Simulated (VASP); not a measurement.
Runs of VASP 6.6.1 on Ta. The structure is that of space group P6_3/mmc (No. 194), or close to it. The cells are those of the table. This isn't the form of Ta at room conditions, which is bcc.

```csv
cell,gap on the mesh (eV),pressure (GPa)
"a = 2.900, b = 2.900, c = 5.011 Å, angles 90.0, 90.0, 120.0°, 2 atoms",none,(b)
"a = 2.900, b = 2.900, c = 4.960 Å, angles 90.0, 90.0, 120.0°, 2 atoms",none,5.2
"a = 2.900, b = 2.900, c = 5.115 Å, angles 90.0, 90.0, 120.0°, 2 atoms",none,-1.0
"a = 2.900, b = 2.900, c = 5.218 Å, angles 90.0, 90.0, 120.0°, 2 atoms",none,(a)
"a = 2.900, b = 2.900, c = 5.063 Å, angles 90.0, 90.0, 120.0°, 2 atoms",none,0.9
```

Alike in all rows: task single point; level r2SCAN; potentials or basis VASP PAW PBE potentials, release 64 (Ta_pv); no spin polarisation; k mesh 18 × 18 × 10; cutoff (eV) 520; smearing gaussian 0.15 eV.

Question: Estimate the missing entries.

Answer: (a) -4.5; (b) 3.0.

Caveats: the PAW data sets were made with another functional, which shifts forces and pressure a little; spin-orbit coupling is left out, which moves the levels of the heavy elements; the stress differs along the axes, from 1 to 7 GPa (at least some runs); the stress differs along the axes, from 3 to 10 GPa (at least some runs); the cell stands under tension (at least some runs).

A k mesh can miss the band edges, and the runs leave out spin-orbit coupling on Ta.

A gap of «none» marks levels without a gap at the run's occupations.

Run times: 5 timed runs behind this (r2SCAN single point; inputs of 2 atoms) took 2.9 to 3.2 min of wall time each (median 3 min), on one MPI rank of Intel Xeon 6975P-C (Granite Rapids). Launch command: `mpirun -np 1 vasp_std > vasp.out`. The hosts were shared with other jobs.
